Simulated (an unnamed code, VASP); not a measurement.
As: VASP beside the unnamed code

```
As
1.0
     3.57166    0.00000    0.00000
    -1.78583    3.09315    0.00000
     0.00000    0.00000    3.39468
As
2
Direct
  0.66667 0.33333 0.25000
  0.33333 0.66667 0.75000
```

Alike in both runs: task single point; functional PBE; k mesh 6 × 6 × 6; occupations gaussian, width 0.1 eV; no spin polarisation.

|  | VASP | unnamed code |
| --- | --- | --- |
| version | VASP 6.6.1 | unnamed code |
| potentials or method | VASP PAW PBE potentials, release 64 (As) | scalar-relativistic, plane waves, PAW |
| plane-wave cutoff (eV) | 500 | 420 |
| valence electrons in the cell | 10 | 30 |

```csv
,VASP,unnamed code,unnamed code less VASP
gap on the k mesh at the Fermi level (eV),none,none,-
pressure (GPa),10.8,10.5,-0.29
"traceless stress, the component that is largest in VASP (GPa)",4.67,4.59,-0.076
```

A gap of «none» marks a metal or a gap that the smearing closes. VASP's potentials hold 10 valence electrons a cell and the unnamed code's 30, so a difference there can come from the potentials and not from the codes.

How long it took:

- unnamed code: 1.1 s of wall time on 1 thread of an Arm Neoverse V1, started by `dft run input.yaml --threads 1 --pin off --max-ram 2560MiB --backend cpu --events-out ev --progress --plain --runs-dir out`.

Each time is that of a single run on a host shared with other jobs, which can slow it. A run may also have computed things that aren't shown. The unnamed code was a development build.
